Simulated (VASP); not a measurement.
# In3GaAsP3 (P1) in VASP: further runs, part 2 of 2

VASP 6.6.1.

## 3. Relaxation of volume and atoms at fixed shape, PBEsol

This run uses another cell than the first one, of 24.69 Å³/atom.

INCAR reads:

```
PREC = Accurate
ENCUT = 600
EDIFF = 1E-6
ISMEAR = -1
SIGMA = 0.05
LREAL = Auto
LASPH = True
NELM = 80
ALGO = Normal
ISIF = 8
LWAVE = False
LCHARG = False
GGA = PS
IBRION = 2
NSW = 100
EDIFFG = -0.03
ISYM = 0
LUSENCCL = False
```

KPOINTS reads:

```
Automatic mesh
0
Gamma
  1 1 1
  0.25 0.25 0.25
```

POSCAR reads:

```
In3GaAsP3
1.0
   11.6470150000      0.0000000000      0.0000000000
    0.0000000000     11.6470150000      0.0000000000
    0.0000000000      0.0000000000     11.6470150000
In Ga P As
24 8 24 8
Direct
    0.9991600000      0.0026720000      0.9985860000
    0.9993270000      0.4981270000      0.0001860000
    0.9989470000      0.4995990000      0.5005140000
    0.5012920000      0.0009150000      0.9994250000
    0.4962610000      0.5014710000      0.9991290000
    0.2502730000      0.7483240000      0.9999360000
    0.2487070000      0.7535050000      0.5005910000
    0.7514630000      0.2494540000      0.0021670000
    0.7508920000      0.2487110000      0.5010620000
    0.7512030000      0.7518810000      0.9976730000
    0.7511200000      0.7471120000      0.5003270000
    0.2482970000      0.9969450000      0.7507290000
    0.2516490000      0.5013230000      0.2511260000
    0.2503200000      0.4979750000      0.7477980000
    0.7468720000      0.9991520000      0.2487410000
    0.7489220000      0.9976250000      0.7494160000
    0.7469160000      0.5015200000      0.2499240000
    0.7472790000      0.5014060000      0.7494620000
    0.9999350000      0.2491320000      0.2478070000
    0.0006750000      0.7480500000      0.2515450000
    0.0011900000      0.7480640000      0.7477410000
    0.5001270000      0.2468780000      0.2495590000
    0.5004310000      0.2497550000      0.7531240000
    0.5012340000      0.7509140000      0.2452880000
    0.0003470000      0.0034580000      0.4983630000
    0.4987660000      0.9988570000      0.5020690000
    0.4998130000      0.4988080000      0.4997840000
    0.2467910000      0.2497720000      0.0010270000
    0.2490600000      0.2488980000      0.4988370000
    0.2493920000      0.9959000000      0.2537780000
    0.0023600000      0.2501040000      0.7517810000
    0.5052670000      0.7535230000      0.7493440000
    0.1238630000      0.1277750000      0.1254100000
    0.1239250000      0.1284560000      0.6263820000
    0.1259980000      0.6231870000      0.1296080000
    0.1238710000      0.6274990000      0.6266670000
    0.6226260000      0.1234090000      0.1237220000
    0.6249580000      0.6211700000      0.1240500000
    0.6263970000      0.6260680000      0.6247970000
    0.3754950000      0.3722820000      0.6259900000
    0.3757920000      0.8745550000      0.6248620000
    0.8752860000      0.3760320000      0.1274950000
    0.8756410000      0.8782030000      0.1278160000
    0.3751960000      0.1252290000      0.3723020000
    0.3749750000      0.1261990000      0.8746260000
    0.3754890000      0.6249930000      0.3745330000
    0.3773950000      0.6241210000      0.8728140000
    0.8748660000      0.6244230000      0.3753360000
    0.8729150000      0.6242470000      0.8780410000
    0.1249390000      0.3703640000      0.3752000000
    0.1252950000      0.3760710000      0.8750510000
    0.1262950000      0.8785330000      0.3741930000
    0.1263510000      0.8743070000      0.8764540000
    0.6273790000      0.3770590000      0.3780460000
    0.6252440000      0.3735720000      0.8772610000
    0.6256720000      0.8756150000      0.3766030000
    0.6264790000      0.1248220000      0.6271680000
    0.3750490000      0.3730900000      0.1266680000
    0.3721510000      0.8748360000      0.1248970000
    0.8768650000      0.3760370000      0.6240710000
    0.8765670000      0.8736750000      0.6237580000
    0.8749970000      0.1247140000      0.3760350000
    0.8781310000      0.1239580000      0.8762540000
    0.6246090000      0.8727840000      0.8748240000
```

Potentials or basis: VASP PAW PBE potentials, release 64 (In_d, Ga_d, P, As).

Started as:

```sh
$ cat potpaw_PBE.64/In_d/POTCAR potpaw_PBE.64/Ga_d/POTCAR potpaw_PBE.64/P/POTCAR potpaw_PBE.64/As/POTCAR > POTCAR
$ mpirun -np 1 vasp_std > vasp.out
```

Run time: 73 min. Hardware: 1 × NVIDIA H100 80GB with 1 thread of AMD EPYC 7R13 (Zen 3), shared host; peak memory 3.2 GiB.

The run converged. Its results:

```yaml
Free_energy: -292.4428 eV
Relaxed_volume: 24.62 Å³/atom
Relaxed_cell: a = 11.637 Å, b = 11.637 Å, c = 11.637 Å, α = 90.00°, β = 90.00°, γ = 90.00°
Space_group_after_relaxing_to_0.1_Å: P1 (No. 1)
Energy_gained_by_relaxing: 44.6 meV/atom
Ionic_steps: 16
Pressure_after_relaxing: 0.0 GPa
Largest_force_after_relaxing: 0.018 eV/Å
Band_gap_on_the_k_mesh: 1.41 eV
```

Forces in eV/Å, atoms in the order of the input:
```
In  -0.002 -0.006  0.002
In  -0.008 -0.005 -0.004
In  -0.005  0.000 -0.003
In   0.006 -0.005  0.006
In   0.015  0.002  0.004
In  -0.002  0.008  0.003
In  -0.007 -0.005 -0.006
In   0.007  0.008 -0.005
In  -0.005  0.001 -0.003
In  -0.004 -0.005 -0.005
In  -0.008  0.004  0.003
In   0.005 -0.002  0.006
In   0.002  0.003 -0.018
In  -0.008 -0.003  0.004
In   0.006 -0.002  0.000
In  -0.003  0.000 -0.003
In   0.011  0.008 -0.003
In   0.003  0.006  0.004
In   0.001  0.002  0.000
In  -0.005  0.002 -0.001
In  -0.004  0.000  0.009
In  -0.001  0.008 -0.003
In  -0.001  0.006  0.004
In   0.004 -0.008  0.008
Ga   0.003  0.005 -0.004
Ga   0.001 -0.005 -0.003
Ga   0.000 -0.001  0.000
Ga   0.005 -0.010 -0.008
Ga   0.001  0.005  0.002
Ga  -0.002  0.010  0.001
Ga  -0.001 -0.007  0.003
Ga  -0.004 -0.007  0.000
P   -0.003 -0.004 -0.001
P    0.003 -0.003  0.003
P   -0.014  0.002 -0.008
P   -0.003 -0.001  0.005
P    0.009  0.008  0.003
P    0.006  0.003  0.007
P    0.005 -0.001  0.002
P   -0.003  0.007  0.003
P    0.001 -0.011  0.002
P    0.003  0.002  0.003
P   -0.004  0.000 -0.008
P   -0.001  0.002 -0.004
P    0.009 -0.007  0.006
P   -0.004 -0.007 -0.004
P   -0.005  0.003  0.004
P   -0.010  0.010  0.003
P   -0.007 -0.005  0.010
P   -0.003  0.002 -0.010
P   -0.005 -0.004 -0.001
P   -0.001 -0.003 -0.005
P   -0.003  0.006  0.006
P    0.006  0.005 -0.007
P    0.006  0.008  0.001
P    0.005 -0.004 -0.004
As   0.004 -0.008  0.002
As   0.006  0.000 -0.011
As   0.005  0.003  0.013
As  -0.002 -0.005  0.008
As  -0.001 -0.002 -0.004
As   0.001  0.005 -0.004
As  -0.001 -0.004  0.002
As   0.003 -0.004 -0.002
```

Step by step:
```tsv
step	energy change (eV)	largest force (eV/Å)	pressure (GPa)	volume (Å³)
1	0.0000	1.5865	0.72	1579.95
2	-1.7078	0.8199	-0.79	1605.35
3	-1.9658	0.7080	-1.50	1620.52
4	-2.5082	0.5431	0.46	1569.07
5	-2.5099	0.5405	0.59	1565.96
6	-2.7391	0.2654	0.16	1573.96
7	-2.7668	0.3163	-0.02	1577.85
8	-2.8228	0.1303	-0.08	1578.46
9	-2.8367	0.1982	-0.10	1578.95
10	-2.8479	0.0667	0.12	1573.90
11	-2.8481	0.0495	0.15	1573.21
12	-2.8528	0.0865	-0.06	1578.24
13	-2.8529	0.0759	-0.03	1577.50
14	-2.8555	0.0322	-0.03	1577.37
15	-2.8560	0.0330	-0.02	1577.28
16	-2.8568	0.0182	0.04	1575.92
```

Final structure:
```xyz
64
Lattice="11.6371 0.0000 0.0000 0.0000 11.6371 0.0000 0.0000 0.0000 11.6371" Properties=species:S:1:pos:R:3 pbc="T T T"
In    0.0915    0.0052    0.0522
In    0.0339    5.7511   11.6201
In    0.0635    5.8075    5.8066
In    5.7488    0.0667    0.0010
In    5.8029    5.8643   11.5832
In    2.9171    8.6986   11.6072
In    2.9582    8.7821    5.8180
In    8.7297    2.9448    0.0244
In    8.6958    2.9333    5.8210
In    8.7490    8.7000    0.0183
In    8.6492    8.7083    5.8143
In    2.9212    0.0291    8.6813
In    2.9197    5.8006    2.9737
In    2.9389    5.7538    8.6848
In    8.6840   11.5931    2.9302
In    8.7412   11.6296    8.6749
In    8.6982    5.8123    2.9488
In    8.6617    5.8581    8.7347
In    0.1118    2.9049    2.8968
In    0.0362    8.7867    2.9488
In    0.0381    8.7021    8.7354
In    5.7654    2.8566    3.0066
In    5.7190    2.9519    8.7132
In    5.8121    8.7072    2.9843
Ga    0.1405    0.0701    5.8156
Ga    5.7069   11.5863    5.7948
Ga    5.7645    5.8002    5.8423
Ga    2.8522    2.8441   11.6081
Ga    2.9280    2.8639    5.8223
Ga    2.8799    0.0901    3.0074
Ga    0.1436    2.8867    8.7015
Ga    5.7690    8.6925    8.6222
P     1.6325    1.4518    1.4769
P     1.4627    1.5352    7.2001
P     1.4641    7.2547    1.4785
P     1.5042    7.2818    7.2617
P     7.2671    1.4675    1.4816
P     7.2551    7.2736    1.4750
P     7.0939    7.2410    7.2507
P     4.3378    4.3380    7.0963
P     4.4788   10.1940    7.2783
P    10.2022    4.3610    1.5093
P    10.1889   10.1924    1.4598
P     4.2655    1.3682    4.4826
P     4.2478    1.5470   10.2242
P     4.4244    7.1943    4.4639
P     4.4134    7.3395   10.0478
P    10.1927    7.2773    4.3757
P    10.2011    7.2504   10.1837
P     1.5685    4.2660    4.4590
P     1.5005    4.2047   10.1709
P     1.4961   10.3524    4.3854
P     1.4860   10.1855   10.1624
P     7.1649    4.4479    4.4573
P     7.2436    4.3554   10.1722
P     7.1563   10.2565    4.4540
As    7.1210    1.3807    7.1860
As    4.2789    4.2767    1.3634
As    4.2533   10.2608    1.5871
As   10.2710    4.3120    7.3773
As   10.3129   10.2364    7.1493
As   10.2713    1.3953    4.4117
As   10.2977    1.5268   10.1181
As    7.1712   10.0937   10.1001
```

Levels at points of the mesh, in eV from the valence-band top:
```tsv
k point	band 284	band 285	band 286	band 287	band 288	band 289	band 290	band 291	band 292	band 293
(0.25, 0.25, 0.25)	-0.48	-0.43	-0.39	-0.01	0.00	1.47	1.66	1.93	1.99	2.03
```

Caveat: the PAW data sets were made with another functional, which shifts forces and pressure a little; spin-orbit coupling is left out, which moves the levels of the heavy elements; a shifted mesh leaves out Γ, where band edges can lie. A k mesh can miss the band edges.
